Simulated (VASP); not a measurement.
Crystal: Cr.

```
Cr
1.0
    -1.39425    1.39425    1.39425
     1.39425   -1.39425    1.39425
     1.39425    1.39425   -1.39425
Cr
1
Direct
  0.00000 0.00000 0.00000
```

Program: VASP 6.6.1. Alike in all runs: task single point; level LDA; potentials or basis VASP PAW LDA potentials, release 64 (Cr_pv); no spin polarisation; cell as given; k mesh 16 × 16 × 16.

Problem. Order these runs on this cell by their pressure, lowest first.
A. cutoff (eV) 500; smearing fermi-dirac 0.1 eV
B. cutoff (eV) 520; smearing fermi-dirac 0.6 eV
C. cutoff (eV) 520; smearing fermi-dirac 1 eV
D. cutoff (eV) 520; smearing methfessel-paxton 1 eV
E. cutoff (eV) 520; smearing fermi-dirac 0.3 eV

Solution. D (-2.2 GPa), A (0.0 GPa), E (2.4 GPa), B (13.9 GPa), C (36.7 GPa).

Caveats: the run has no spin polarisation.

Time and hardware: 4 timed runs behind this (LDA single point) took 7.8 to 26 s of wall time each, on one MPI rank of various AMD EPYC and Intel Xeon processors. Launch command: `mpirun -np 1 vasp_std > vasp.out`. The hosts were shared with other jobs.
